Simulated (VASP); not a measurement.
# SrO2 (P-3m1) in VASP: single point with PBE

Aim: the single point of SrO2 with PBE.

All numbers are computed with VASP 6.6.1; they aren't measurements. Logs are shortened: lines on timing, memory, paths and dates and some standing lists are left out, and cuts for length are marked.

### 1 The cell of the first run

It takes space group P-3m1 (No. 164, trigonal). Conventional cell: a = 3.837 Å, b = 3.837 Å, c = 3.396 Å, α = 90.00°, β = 90.00°, γ = 120.00°. Sr (site symmetry -3m) has 12 O at 2.63 to 2.97 Å and 2 Sr at 3.40 Å within 3.5 Å. O (site symmetry 3m) has 3 O at 2.28 Å and 6 Sr at 2.63 to 2.97 Å within 3.0 Å.

The cell was built from a structure type or drawn by symmetry, and may not be a known phase.

### 2 Single point, PBE, collinear spin, ferromagnetic start

Input file INCAR:

```
SYSTEM = SrO2
PREC     = Accurate       ! precision mode
ENCUT    = 520            ! plane-wave cutoff, eV
EDIFF    = 1E-6           ! SCF threshold, eV
ISMEAR   = 0              ! smearing method
SIGMA    = 0.1            ! smearing width, eV
LREAL    = .FALSE.        ! projectors in reciprocal space
LASPH    = .TRUE.         ! aspherical terms in the spheres
NELM     = 150            ! most SCF steps
ALGO     = Normal         ! electronic algorithm
ISIF     = 2              ! what is computed and relaxed
LWAVE    = .FALSE.        ! write WAVECAR
LCHARG   = .TRUE.         ! write CHGCAR
ISPIN    = 2              ! spin polarisation
MAGMOM   = 0 1.05 1.05    ! initial moments
LORBIT   = 11             ! projections on sites
GGA      = PE             ! functional
LELF     = .TRUE.         ! ELF
LVHAR    = .TRUE.       
NBANDS   = 22             ! bands
```

Input file KPOINTS:

```
regular mesh
0
G
  12 12 14
  0 0 0
```

Input file POSCAR:

```
SrO2
1.0
    3.8373619285      0.0000000000      0.0000000000
   -1.9186809642      3.3232529136      0.0000000000
    0.0000000000      0.0000000000      3.3962495993
Sr O
1 2
Direct
    0.0000000000      0.0000000000      0.5000000000
    0.3333333333      0.6666666667      0.9197096081
    0.6666666667      0.3333333333      0.0802903919
```

Potentials or basis: VASP PAW PBE potentials, release 64 (Sr_sv, O).

On the command line:

```console
$ cat potpaw_PBE.64/Sr_sv/POTCAR potpaw_PBE.64/O/POTCAR > POTCAR
$ mpirun -np 1 vasp_std > vasp.out
```

OUTCAR:

```text
SYSTEM = SrO2
   PREC = Accurate
   ENCUT = 520
   EDIFF = 1E-6
   ISMEAR = 0
   LREAL = .FALSE.
   LASPH = .TRUE.
   NELM = 150
   ISIF = 2
   ISPIN = 2
   LORBIT = 11
   GGA = PE

 ion  position               nearest neighbor table
   1  0.000  0.000  0.500-   2 2.63   3 2.63   2 2.63   3 2.63   3 2.63   2 2.63   3 2.97   2 2.97
                             2 2.97   3 2.97   3 2.97   2 2.97
   2  0.333  0.667  0.920-   1 2.63   1 2.63   1 2.63   1 2.97   1 2.97   1 2.97
   3  0.667  0.333  0.080-   1 2.63   1 2.63   1 2.63   1 2.97   1 2.97   1 2.97

  LATTYP: Found a hexagonal cell.
 ALAT       =     3.8373619285
 C/A-ratio  =     0.8850480259

  Lattice vectors:

 A1 = (   3.8373619285,   0.0000000000,   0.0000000000)
 A2 = (  -1.9186809642,   3.3232529136,   0.0000000000)
 A3 = (   0.0000000000,   0.0000000000,   3.3962495993)

Analysis of symmetry for initial positions (statically):
=====================================================================
 Subroutine PRICEL returns:
 Original cell was already a primitive cell.

 Routine SETGRP: Setting up the symmetry group for a
 hexagonal supercell.

 Subroutine GETGRP returns: Found 12 space group operations
 (whereof 12 operations were pure point group operations)
 out of a pool of 24 trial point group operations.

The static configuration has the point symmetry D_3d.

Analysis of symmetry for dynamics (positions and initial velocities):
=====================================================================
 Subroutine PRICEL returns:
 Original cell was already a primitive cell.

 Routine SETGRP: Setting up the symmetry group for a
 hexagonal supercell.

 Subroutine GETGRP returns: Found 12 space group operations
 (whereof 12 operations were pure point group operations)
 out of a pool of 24 trial point group operations.

The dynamic configuration has the point symmetry D_3d.

Analysis of structural, dynamic, and magnetic symmetry:
=====================================================================
 Subroutine PRICEL returns:
 Original cell was already a primitive cell.

 Routine SETGRP: Setting up the symmetry group for a
 hexagonal supercell.

 Subroutine GETGRP returns: Found 12 space group operations
 (whereof 12 operations were pure point group operations)
 out of a pool of 24 trial point group operations.

The overall configuration has the point symmetry D_3d.

 Subroutine INISYM returns: Found 12 space group operations
 (whereof 12 operations are pure point group operations),
 and found     1 'primitive' translations

----------------------------------------------------------------------------------------

                                     Primitive cell

  volume of cell :      43.3108

  direct lattice vectors                    reciprocal lattice vectors
     3.837361929  0.000000000  0.000000000     0.260595695  0.150454995  0.000000000
    -1.918680964  3.323252914  0.000000000     0.000000000  0.300909990  0.000000000
     0.000000000  0.000000000  3.396249599     0.000000000  0.000000000  0.294442434

  length of vectors
     3.837361929  3.837361928  3.396249599     0.300909990  0.300909990  0.294442434

  position of ions in fractional coordinates (direct lattice)
     0.000000000  0.000000000  0.500000000
     0.333333333  0.666666667  0.919709608
     0.666666667  0.333333333  0.080290392

  ion indices of the primitive-cell ions
   primitive index   ion index
                 1           1
                 2           2
                 3           3

----------------------------------------------------------------------------------------

 KPOINTS: regular mesh

Automatic generation of k-mesh.
 Grid dimensions read from file:
 generate k-points for:   12   12   14

 Generating k-lattice:

  Cartesian coordinates                     Fractional coordinates (reciprocal lattice)
     0.021716308  0.012537916  0.000000000     0.083333333 -0.000000000  0.000000000
     0.000000000  0.025075832  0.000000000     0.000000000  0.083333333  0.000000000
     0.000000000  0.000000000  0.021031602     0.000000000  0.000000000  0.071428571

  Length of vectors
     0.025075832  0.025075832  0.021031602

  Shift w.r.t. Gamma in fractional coordinates (k-lattice)
     0.000000000  0.000000000  0.000000000

 Subroutine IBZKPT returns following result:
 ===========================================

 Found    224 irreducible k-points:

 Following reciprocal coordinates:
            Coordinates               Weight
  0.000000  0.000000  0.000000      1.000000
  0.083333 -0.000000  0.000000      6.000000
  0.166667  0.000000  0.000000      6.000000
  0.250000 -0.000000  0.000000      6.000000
  0.333333  0.000000  0.000000      6.000000
  0.416667 -0.000000  0.000000      6.000000
[... 16 lines left out ...]
  0.166667  0.000000  0.071429      6.000000
  0.000000  0.166667  0.071429      6.000000
 [... further k-points ...]
   k-points           NKPTS =    224   k-points in BZ     NKDIM =    224   number of bands    NBANDS=     22
   number of dos      NEDOS =    301   number of ions     NIONS =      3
   total plane-waves  NPLWV =  25200
   dimension x,y,z NGX =    30 NGY =   30 NGZ =   28
   dimension x,y,z NGXF=    60 NGYF=   60 NGZF=   56
   ions per type =               1   2
   NGX,Y,Z   is equivalent  to a cutoff of  13.00, 13.00, 13.71 a.u.
   NGXF,Y,Z  is equivalent  to a cutoff of  25.99, 25.99, 27.41 a.u.
 SYSTEM =  SrO2
   PREC   = accura    normal or accurate (medium, high low for compatibility)
   ISTART =      0    job   : 0-new  1-cont  2-samecut
   ICHARG =      2    charge: 1-file 2-atom 10-const
   ISPIN  =      2    spin polarized calculation?
   LNONCOLLINEAR =      F non collinear calculations
   LSORBIT =      F    spin-orbit coupling
   LASPH  =      T    aspherical Exc in radial PAW
   ENCUT  =  520.0 eV  38.22 Ry    6.18 a.u.   7.13  7.13  6.31*2*pi/ulx,y,z
   NELM   =    150;   NELMIN=  2; NELMDL= -5     # of ELM steps
   EDIFF  = 0.1E-05   stopping-criterion for ELM
   LREAL  =      F    real-space projection
   EDIFFG = 0.1E-04   stopping-criterion for IOM
   NSW    =      0    number of steps for IOM
   IBRION =     -1    ionic relax: 0-MD 1-quasi-New 2-CG
   NFREE  =      0    steps in history (QN), initial steepest desc. (CG)
   ISIF   =      2    stress and relaxation
   ISYM   =      2    0-nonsym 1-usesym 2-fastsym
   POTIM  = 0.5000    time-step for ionic-motion
   TEBEG  =    0.0;   TEEND  =   0.0 temperature during run
   PSTRESS=    0.0 pullay stress
   NELECT =      22.0000    total number of electrons
   NUPDOWN=      -1.0000    fix difference up-down
   EMIN   =  10.00;   EMAX   =-10.00  energy-range for DOS
   EFERMI =   0.00;   METHOD = LEGACY
   ISMEAR =     0;   SIGMA  =   0.10  broadening in eV -4-tet -1-fermi 0-gaus
   EFERMI_NEDOS =   21; number of points for ismear=-14 and -15
   IALGO  =     38    algorithm
   IMIX   =      4    mixing-type and parameters
     AMIX     =   0.40;   BMIX     =  1.00
     AMIX_MAG =   1.60;   BMIX_MAG =  1.00
  volume/ion in A,a.u.               =      14.44        97.43
  Fermi-wavevector in a.u.,A,eV,Ry     =   1.306222  2.468402 23.214492  1.706217
  Thomas-Fermi vector in A             =   2.437039
   LORBIT       =     11    0 simple, 1 ext, 2 COOP (PROOUT), +10 PAW based schemes
   GGA     = PE    functional components
   LHFCALC =     F    Hartree Fock is set to
   AEXX    =    0.0000 exact exchange contribution
   IVDW    =     0    specifies the selected vdW correction
   LEPSILON=     F    determine dielectric tensor
   LRPA    =     F    only Hartree local field effects (RPA)
 spin polarized calculation
 Gauss-broadening in eV      SIGMA  =   0.10
  energy-cutoff  :      520.00
  volume of cell :       43.31
 maximum number of plane-waves:      1185
 NGX is ok and might be reduce to    30
   NGX = 15   NGY = 15   NGZ = 13

 number of electron      22.0000007 magnetization       1.9997639

 Free energy of the ion-electron system (eV)
  ---------------------------------------------------
  ext. energy  EPLUGINS =         0.00000000
  ---------------------------------------------------
  free energy    TOTEN  =       -15.41722018 eV

  energy without entropy =      -15.41628044  energy(sigma->0) =      -15.41675031

 E-fermi :   2.1022     XC(G=0): -10.2648

 val. band max:        2.0776012958   @ k =   0.0000   0.0000   0.4286
 cond. band min:       2.1351236922   @ k =   0.0833  -0.0000   0.4286
 fundamental gap:      0.0575223964
 Fermi energy:         2.1021781324

 spin component 1

 k-point     1 :       0.0000    0.0000    0.0000
  band No.  band energies     occupation
      1     -31.3283      1.00000
      2     -16.2420      1.00000
      3     -14.0828      1.00000
      4     -13.1282      1.00000
      5     -13.1282      1.00000
      6     -12.7586      1.00000
[... 14 lines left out ...]
     21      17.6559      0.00000
     22      23.3837      0.00000
[... 552 lines left out ...]
  band No.  band energies     occupation
      1     -31.3107      1.00000
      2     -16.2603      1.00000
      3     -14.2202      1.00000
      4     -13.1575      1.00000
      5     -13.0067      1.00000
      6     -12.8460      1.00000
[... 14 lines left out ...]
     21      18.4757      0.00000
     22      21.6466      0.00000

 [... further k-points ...]

 spin component 2

 k-point     1 :       0.0000    0.0000    0.0000
  band No.  band energies     occupation
      1     -31.3230      1.00000
      2     -14.7355      1.00000
      3     -13.2764      1.00000
      4     -13.1188      1.00000
      5     -13.1188      1.00000
      6     -11.8305      1.00000
[... 14 lines left out ...]
     21      18.0279      0.00000
     22      23.7464      0.00000
[... 552 lines left out ...]
  band No.  band energies     occupation
      1     -31.3060      1.00000
      2     -14.8884      1.00000
      3     -13.3430      1.00000
      4     -13.1466      1.00000
      5     -12.8303      1.00000
      6     -12.0245      1.00000
[... 14 lines left out ...]
     21      18.9162      0.00000
     22      21.7452      0.00000

 [... further k-points ...]
[... 5 lines left out ...]
  --------------------------------------------------------------------------------------
  -------------------------------------------------------------------------------------
  Total        0.0757203      0.0757203      0.0908779      0.0000000      0.0000000      0.0000000
  in kB        2.8010921      2.8010921      3.3618108      0.0000000      0.0000000      0.0000000
  external PRESSURE =       2.9879983 kB  Pullay stress =       0.0000000 kB

 VOLUME and BASIS-vectors are now :
 -----------------------------------------------------------------------------
  energy-cutoff  :      520.00
  volume of cell :       43.31
      direct lattice vectors                 reciprocal lattice vectors
     3.837361929  0.000000000  0.000000000     0.260595695  0.150454995  0.000000000
    -1.918680964  3.323252914  0.000000000     0.000000000  0.300909990  0.000000000
     0.000000000  0.000000000  3.396249599     0.000000000  0.000000000  0.294442434

 POSITION                                       TOTAL-FORCE (eV/Angst)
 -----------------------------------------------------------------------------------
      0.00000      0.00000      1.69812         0.000000      0.000000      0.000000
     -0.00000      2.21550      3.12356         0.000000     -0.000000      0.020194
      1.91868      1.10775      0.27269        -0.000000      0.000000     -0.020194
 -----------------------------------------------------------------------------------
    total drift:                                0.000000     -0.000000      0.000000

  FREE ENERGIE OF THE ION-ELECTRON SYSTEM (eV)
  ---------------------------------------------------
  free  energy   TOTEN  =       -15.4172201810 eV

  energy  without entropy=      -15.4162804369  energy(sigma->0) =      -15.41675031

 total charge

# of ion       s       p       d       tot
------------------------------------------
    1        2.001   5.789   0.197   7.987
    2        1.598   3.209   0.000   4.807
    3        1.598   3.209   0.000   4.807
--------------------------------------------------
tot          5.198  12.206   0.197  17.601

 magnetization (x)

# of ion       s       p       d       tot
------------------------------------------
    1       -0.000   0.006  -0.004   0.002
    2        0.016   0.838   0.000   0.854
    3        0.016   0.838   0.000   0.854
--------------------------------------------------
tot          0.032   1.683  -0.004   1.710
```

It took 3.5 min on 1 thread of AMD EPYC 9R45 (Zen 5), shared host; peak memory 0.39 GiB.

What came out:

- Free energy: -15.4172 eV
- Pressure: 0.3 GPa
- Largest force: 0.020 eV/Å
- Band gap on the k mesh: zero (filled and empty bands overlap)
- Net moment: 2.00 μB per cell
- Site moments: Sr +0.00; O +0.85 μB
- Valence electrons inside the program's atomic spheres: Sr 7.99; O 4.81

Forces in eV/Å, atoms in the order of the input:
```
Sr   0.000  0.000  0.000
O    0.000  0.000  0.020
O    0.000  0.000 -0.020
```

Levels at points of the mesh, in eV from the Fermi level:
Spin up:
```
           k point  band 9  band 10  band 11  band 12  band 13  band 14  band 15  band 16
(0.00, 0.00, 0.00)   -1.99    -1.44    -1.03    -1.03     4.17     5.22     7.68     7.68
(0.50, 0.00, 0.00)   -2.07    -1.89    -0.70    -0.63     4.30     6.16     8.71     9.39
(0.00, 0.00, 0.50)   -3.60    -1.76    -1.76    -1.63     6.07     6.07     7.44     8.46
(0.50, 0.00, 0.50)   -3.26    -1.93    -0.95    -0.45     6.94     7.59     8.28     9.38
```
Spin down:
```csv
k point,band 8,band 9,band 10,band 11,band 12,band 13
"(0.00, 0.00, 0.00)",-2.50,-1.10,-0.58,0.92,0.92,4.25
"(0.50, 0.00, 0.00)",-2.41,-0.91,-0.89,1.09,1.28,4.33
"(0.00, 0.00, 0.50)",-1.90,-1.90,-0.76,-0.08,-0.08,6.06
"(0.50, 0.00, 0.50)",-2.46,-2.30,-0.65,0.83,1.61,7.28
```

Caveat: semilocal functionals underestimate gaps, so a narrow gap can read as zero.
